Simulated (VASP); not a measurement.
# Pt (Fm-3m) in VASP: notebook

The runs below take Pt through relaxation of cell and atoms, single point, with LDA.

All numbers are computed with VASP 6.6.1; they aren't measurements. Logs are shortened: lines on timing, memory, paths and dates and some standing lists are left out, and cuts for length are marked.

### 1 The cell of the first run

Symmetry: Fm-3m, No. 225, cubic system. The conventional cell has a = 3.922 Å, b = 3.922 Å, c = 3.922 Å, α = 90.00°, β = 90.00°, γ = 90.00°. Within 3.7 Å of Pt (site symmetry m-3m) lie 12 Pt at 2.77 Å.

### 2 Relaxation of cell and atoms, LDA

Contents of INCAR:

```
PREC = Accurate ; ENCUT = 500
EDIFF = 1E-7 ; ISMEAR = 1
SIGMA = 0.1 ; LREAL = False
LASPH = True ; NELM = 120
ALGO = Normal ; ISIF = 3
LWAVE = False ; LCHARG = False
IBRION = 2 ; NSW = 80
EDIFFG = -0.01 ; GGA_COMPAT = False
NELMIN = 4
```

Contents of KPOINTS:

```
regular mesh
0
Gamma
  20 20 20
```

Contents of POSCAR:

```
Pt
1.0
    0.0000000000      1.9609000000      1.9609000000
    1.9609000000      0.0000000000      1.9609000000
    1.9609000000      1.9609000000      0.0000000000
Pt
1
Direct
    0.0000000000      0.0000000000      0.0000000000
```

Potentials or basis: VASP PAW LDA potentials, release 64 (Pt).

Run with:

```sh
> cat potpaw_LDA.64/Pt/POTCAR > POTCAR
> mpirun -np 1 vasp_std > vasp.out
```

OUTCAR:

```text
PREC = Accurate
   ENCUT = 500
   EDIFF = 1E-7
   ISMEAR = 1
   LREAL = False
   LASPH = True
   NELM = 120
   ISIF = 3
   IBRION = 2
   NSW = 80
   EDIFFG = -0.01
   NELMIN = 4

 ion  position               nearest neighbor table
   1  0.000  0.000  0.000-

  LATTYP: Found a face centered cubic cell.
 ALAT       =     3.9218000000

  Lattice vectors:

 A1 = (   0.0000000000,   1.9609000000,   1.9609000000)
 A2 = (   1.9609000000,   0.0000000000,   1.9609000000)
 A3 = (   1.9609000000,   1.9609000000,   0.0000000000)

Analysis of symmetry for initial positions (statically):
=====================================================================
 Subroutine PRICEL returns:
 Original cell was already a primitive cell.

 Routine SETGRP: Setting up the symmetry group for a
 face centered cubic supercell.

 Subroutine GETGRP returns: Found 48 space group operations
 (whereof 48 operations were pure point group operations)
 out of a pool of 48 trial point group operations.

The static configuration has the point symmetry O_h .

Analysis of symmetry for dynamics (positions and initial velocities):
=====================================================================
 Subroutine PRICEL returns:
 Original cell was already a primitive cell.

 Routine SETGRP: Setting up the symmetry group for a
 face centered cubic supercell.

 Subroutine GETGRP returns: Found 48 space group operations
 (whereof 48 operations were pure point group operations)
 out of a pool of 48 trial point group operations.

The dynamic configuration has the point symmetry O_h .

 Subroutine INISYM returns: Found 48 space group operations
 (whereof 48 operations are pure point group operations),
 and found     1 'primitive' translations

----------------------------------------------------------------------------------------

                                     Primitive cell

  volume of cell :      15.0798

  direct lattice vectors                    reciprocal lattice vectors
     0.000000000  1.960900000  1.960900000    -0.254984956  0.254984956  0.254984956
     1.960900000  0.000000000  1.960900000     0.254984956 -0.254984956  0.254984956
     1.960900000  1.960900000  0.000000000     0.254984956  0.254984956 -0.254984956

  length of vectors
     2.773131374  2.773131374  2.773131374     0.441646899  0.441646899  0.441646899

  position of ions in fractional coordinates (direct lattice)
     0.000000000  0.000000000  0.000000000

  ion indices of the primitive-cell ions
   primitive index   ion index
                 1           1

----------------------------------------------------------------------------------------

 KPOINTS: regular mesh

Automatic generation of k-mesh.
 Grid dimensions read from file:
 generate k-points for:   20   20   20

 Generating k-lattice:

  Cartesian coordinates                     Fractional coordinates (reciprocal lattice)
    -0.012749248  0.012749248  0.012749248     0.050000000  0.000000000  0.000000000
     0.012749248 -0.012749248  0.012749248     0.000000000  0.050000000  0.000000000
     0.012749248  0.012749248 -0.012749248     0.000000000  0.000000000  0.050000000

  Length of vectors
     0.022082345  0.022082345  0.022082345

  Shift w.r.t. Gamma in fractional coordinates (k-lattice)
     0.000000000  0.000000000  0.000000000

 Subroutine IBZKPT returns following result:
 ===========================================

 Found    256 irreducible k-points:

 Following reciprocal coordinates:
            Coordinates               Weight
  0.000000  0.000000  0.000000      1.000000
  0.050000  0.000000  0.000000      8.000000
  0.100000  0.000000  0.000000      8.000000
  0.150000  0.000000  0.000000      8.000000
  0.200000  0.000000  0.000000      8.000000
  0.250000  0.000000  0.000000      8.000000
[... 16 lines left out ...]
 -0.400000  0.050000  0.000000     24.000000
 -0.350000  0.050000  0.000000     24.000000
 [... further k-points ...]
   k-points           NKPTS =    256   k-points in BZ     NKDIM =    256   number of bands    NBANDS=      9
   number of dos      NEDOS =    301   number of ions     NIONS =      1
   total plane-waves  NPLWV =   8000
   dimension x,y,z NGX =    20 NGY =   20 NGZ =   20
   dimension x,y,z NGXF=    40 NGYF=   40 NGZF=   40
   ions per type =               1
   NGX,Y,Z   is equivalent  to a cutoff of  11.99, 11.99, 11.99 a.u.
   NGXF,Y,Z  is equivalent  to a cutoff of  23.98, 23.98, 23.98 a.u.
 SYSTEM =  unknown system
   PREC   = accura    normal or accurate (medium, high low for compatibility)
   ISTART =      0    job   : 0-new  1-cont  2-samecut
   ICHARG =      2    charge: 1-file 2-atom 10-const
   ISPIN  =      1    spin polarized calculation?
   LNONCOLLINEAR =      F non collinear calculations
   LSORBIT =      F    spin-orbit coupling
   LASPH  =      T    aspherical Exc in radial PAW
   ENCUT  =  500.0 eV  36.75 Ry    6.06 a.u.   5.06  5.06  5.06*2*pi/ulx,y,z
   NELM   =    120;   NELMIN=  4; NELMDL= -5     # of ELM steps
   EDIFF  = 0.1E-06   stopping-criterion for ELM
   LREAL  =      F    real-space projection
   EDIFFG = -.1E-01   stopping-criterion for IOM
   NSW    =     80    number of steps for IOM
   IBRION =      2    ionic relax: 0-MD 1-quasi-New 2-CG
   NFREE  =      1    steps in history (QN), initial steepest desc. (CG)
   ISIF   =      3    stress and relaxation
   ISYM   =      2    0-nonsym 1-usesym 2-fastsym
   POTIM  = 0.5000    time-step for ionic-motion
   TEBEG  =    0.0;   TEEND  =   0.0 temperature during run
   PSTRESS=    0.0 pullay stress
   NELECT =      10.0000    total number of electrons
   NUPDOWN=      -1.0000    fix difference up-down
   EMIN   =  10.00;   EMAX   =-10.00  energy-range for DOS
   EFERMI =   0.00;   METHOD = LEGACY
   ISMEAR =     1;   SIGMA  =   0.10  broadening in eV -4-tet -1-fermi 0-gaus
   EFERMI_NEDOS =   21; number of points for ismear=-14 and -15
   IALGO  =     38    algorithm
   IMIX   =      4    mixing-type and parameters
     AMIX     =   0.40;   BMIX     =  1.00
     AMIX_MAG =   1.60;   BMIX_MAG =  1.00
  volume/ion in A,a.u.               =      15.08       101.76
  Fermi-wavevector in a.u.,A,eV,Ry     =   1.427609  2.697791 27.729605  2.038068
  Thomas-Fermi vector in A             =   2.547760
   LORBIT       =      0    0 simple, 1 ext, 2 COOP (PROOUT), +10 PAW based schemes
   GGA     = CA    functional components
   LHFCALC =     F    Hartree Fock is set to
   AEXX    =    0.0000 exact exchange contribution
   IVDW    =     0    specifies the selected vdW correction
   LEPSILON=     F    determine dielectric tensor
   LRPA    =     F    only Hartree local field effects (RPA)
 conjugate gradient relaxation of ions
 non-spin polarized calculation
 Methfessel and Paxton  Order N= 1 SIGMA  =   0.10
  energy-cutoff  :      500.00
  volume of cell :       15.08
 maximum number of plane-waves:       392
   NGX = 11   NGY = 11   NGZ = 11

--------------------------------------- Ionic step        1  -------------------------------------------

 number of electron      10.0000001 magnetization

 Free energy of the ion-electron system (eV)
  ---------------------------------------------------
  ext. energy  EPLUGINS =         0.00000000
  ---------------------------------------------------
  free energy    TOTEN  =        -7.50173061 eV

  energy without entropy =       -7.50203301  energy(sigma->0) =       -7.50183141

------------------------ aborting loop because EDIFF is reached ----------------------------------------

  FORCE on cell =-STRESS in cart. coord.  units (eV):
  Direction    XX          YY          ZZ          XY          YZ          ZX
  --------------------------------------------------------------------------------------
  -------------------------------------------------------------------------------------
  Total       -0.5304983     -0.5304983     -0.5304983      0.0000000      0.0000000     -0.0000000
  in kB      -56.3635326    -56.3635326    -56.3635326      0.0000000      0.0000000     -0.0000000
  external PRESSURE =     -56.3635326 kB  Pullay stress =       0.0000000 kB
[... 90 lines left out ...]
  energy  without entropy=       -7.5072039203  energy(sigma->0) =       -7.50701478

--------------------------------------- Ionic step        4  -------------------------------------------

 number of electron      10.0000000 magnetization

 Free energy of the ion-electron system (eV)
  ---------------------------------------------------
  ext. energy  EPLUGINS =         0.00000000
  ---------------------------------------------------
  free energy    TOTEN  =        -7.50692323 eV

  energy without entropy =       -7.50720635  energy(sigma->0) =       -7.50701760

 E-fermi :  11.5283     XC(G=0): -13.7998

 val. band max:       11.5241284932   @ k =  -0.4500   0.1000   0.0500
 cond. band min:      11.5312281216   @ k =  -0.4000   0.3500   0.1000
 fundamental gap:      0.0070996284
 Fermi energy:        11.5282727288

 k-point     1 :       0.0000    0.0000    0.0000
  band No.  band energies     occupation
      1       1.0557      2.00000
      2       7.5818      2.00000
      3       7.5818      2.00000
      4       7.5818      2.00000
      5       9.8468      2.00000
      6       9.8468      2.00000
      7      26.0840      0.00000
      8      31.1174      0.00000
      9      31.1174      0.00000
[... 265 lines left out ...]
 k-point    24 :      -0.3500    0.0500    0.0000
  band No.  band energies     occupation
      1       3.9888      2.00000
      2       7.6673      2.00000
      3       7.7589      2.00000
      4       8.5489      2.00000
      5      10.7123      2.00000
      6      11.3922      2.06621
      7      20.7779      0.00000
      8      26.6110      0.00000
      9      31.1911      0.00000

 [... further k-points ...]

------------------------ aborting loop because EDIFF is reached ----------------------------------------

  FORCE on cell =-STRESS in cart. coord.  units (eV):
  Direction    XX          YY          ZZ          XY          YZ          ZX
  --------------------------------------------------------------------------------------
  -------------------------------------------------------------------------------------
  Total       -0.0014582     -0.0014582     -0.0014582      0.0000000      0.0000000      0.0000000
  in kB       -0.1579554     -0.1579554     -0.1579554      0.0000000      0.0000000      0.0000000
  external PRESSURE =      -0.1579554 kB  Pullay stress =       0.0000000 kB
[... 16 lines left out ...]
  FREE ENERGIE OF THE ION-ELECTRON SYSTEM (eV)
  ---------------------------------------------------
  free  energy   TOTEN  =        -7.5069232304 eV

  energy  without entropy=       -7.5072063509  energy(sigma->0) =       -7.50701760

 reached required accuracy - stopping structural energy minimisation
```

Run time: 71 s. Hardware: 1 thread of Intel Xeon (Emerald Rapids), shared host; peak memory 0.16 GiB.

What came out:

```yaml
Free_energy: -7.5069 eV
Relaxed_volume: 14.79 Å³/atom
Relaxed_cell: a = 2.755 Å, b = 2.755 Å, c = 2.755 Å, α = 60.00°, β = 60.00°, γ = 60.00°
Space_group_after_relaxing_to_0.1_Å: Fm-3m (No. 225)
Energy_gained_by_relaxing: 5.2 meV/atom
Ionic_steps: 4
Pressure_after_relaxing: 0.0 GPa
Band_gap_on_the_k_mesh: zero (bands 5 and 6 overlap by 2.31 eV)
```

Step by step:
```csv
step,energy change (eV),largest force (eV/Å),pressure (GPa),volume (Å³)
1,0.0000,0.0000,-5.64,15.08
2,0.0465,0.0000,20.99,13.95
3,-0.0052,0.0000,-0.15,14.80
4,-0.0052,0.0000,-0.02,14.79
```

Final structure:
```
CELL_PARAMETERS angstrom
0.00000 1.94832 1.94832
1.94832 0.00000 1.94832
1.94832 1.94832 0.00000
ATOMIC_POSITIONS crystal
Pt 0.00000 0.00000 0.00000
```

Caveat: spin-orbit coupling is left out, which moves the levels of the heavy elements.

### 3 Single point, LDA

This run uses another cell than the first one, of 14.75 Å³/atom.

Contents of INCAR:

```
PREC = Accurate
ENCUT = 500
EDIFF = 1E-6
ISMEAR = 1
SIGMA = 0.1
LREAL = False
LASPH = True
NELM = 120
ALGO = Normal
ISIF = 2
LWAVE = False
LCHARG = True
GGA = CA
LELF = True
LVHAR = True
NBANDS = 11
GGA_COMPAT = False
```

Contents of KPOINTS:

```
Automatic mesh
0
Gamma
  20 20 20
```

Contents of POSCAR:

```
Pt
1.0
    0.0000000000      1.9466141999      1.9466141999
    1.9466141999      0.0000000000      1.9466141999
    1.9466141999      1.9466141999      0.0000000000
Pt
1
Direct
    0.0000000000      0.0000000000      0.0000000000
```

Potentials or basis: VASP PAW LDA potentials, release 64 (Pt).

Run with:

```sh
> cat potpaw_LDA.64/Pt/POTCAR > POTCAR
> mpirun -np 1 vasp_std > vasp.out
```

Wall time 24 s (1 thread of Intel Xeon 8481C, shared host); peak memory 0.15 GiB.

The run converged. Its results:

```yaml
Free_energy: -7.5066 eV
Pressure: 0.8 GPa
Band_gap_on_the_k_mesh: zero (bands 5 and 6 overlap by 2.32 eV)
```

Levels at points of the mesh, in eV from the Fermi level:
| k point | band 1 | band 2 | band 3 | band 4 | band 5 | band 6 | band 7 | band 8 | band 9 | band 10 |
| --- | --- | --- | --- | --- | --- | --- | --- | --- | --- | --- |
| (0.00, 0.00, 0.00) | -10.50 | -3.96 | -3.96 | -3.96 | -1.69 | -1.69 | 14.55 | 19.60 | 19.60 | 19.60 |
| (0.50, 0.00, 0.00) | -7.60 | -4.02 | -4.02 | -0.58 | 0.04 | 0.04 | 5.99 | 14.12 | 19.04 | 19.04 |
| (0.50, 0.50, 0.00) | -7.35 | -6.90 | 0.03 | 0.51 | 0.51 | 1.71 | 9.10 | 11.40 | 11.40 | 20.47 |

Caveat: spin-orbit coupling is left out, which moves the levels of the heavy elements.
